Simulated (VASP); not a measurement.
Here is a VASP 6.6.1 calculation.

Contents of INCAR:

```
SYSTEM = CoSi
PREC = Accurate
ENCUT = 520
EDIFF = 1E-6
ISMEAR = 0
SIGMA = 0.03
LREAL = .FALSE.
LASPH = .TRUE.
NELM = 100
ALGO = Normal
ISIF = 2
LWAVE = .FALSE.
LCHARG = .FALSE.
GGA = PE
NBANDS = 36
```

KPOINTS

```
Automatic mesh
0
G
  8 8 8
  0 0 0
```

POSCAR

```
CoSi
1.0
    4.4450000000      0.0000000000      0.0000000000
    0.0000000000      4.4450000000      0.0000000000
    0.0000000000      0.0000000000      4.4450000000
Co Si
4 4
Direct
    0.1446249576      0.1446249576      0.1446249576
    0.3553750424      0.8553750424      0.6446249576
    0.6446249576      0.3553750424      0.8553750424
    0.8553750424      0.6446249576      0.3553750424
    0.8430415193      0.8430415193      0.8430415193
    0.6569584807      0.1569584807      0.3430415193
    0.3430415193      0.6569584807      0.1569584807
    0.1569584807      0.3430415193      0.6569584807
```

Potentials or basis: VASP PAW PBE potentials, release 64 (Co, Si).

Command:

```bash
$ cat potpaw_PBE.64/Co/POTCAR potpaw_PBE.64/Si/POTCAR > POTCAR
$ mpirun -np 1 vasp_std > vasp.out
```

**Question.** Estimate the band gap on the k mesh.

**Answer.** Zero (bands 26 and 27 overlap by 0.21 eV).

**Question.** What does it give for the pressure?

**Answer.** -2.2 GPa.

Forces in eV/Å, atoms in the order of the input:
```
Co   0.001  0.001  0.001
Co  -0.001 -0.001  0.001
Co   0.001 -0.001 -0.001
Co  -0.001  0.001 -0.001
Si   0.001  0.001  0.001
Si  -0.001 -0.001  0.001
Si   0.001 -0.001 -0.001
Si  -0.001  0.001 -0.001
```

Caveat: the run has no spin polarisation. Spin polarisation is off, so any magnetic state and its effect on volume and gap are missing.

Run time: the PBE single point behind this (8 atoms in its input) took 2.6 min on one MPI rank of Intel Xeon 8259CL. The host was shared with other jobs.
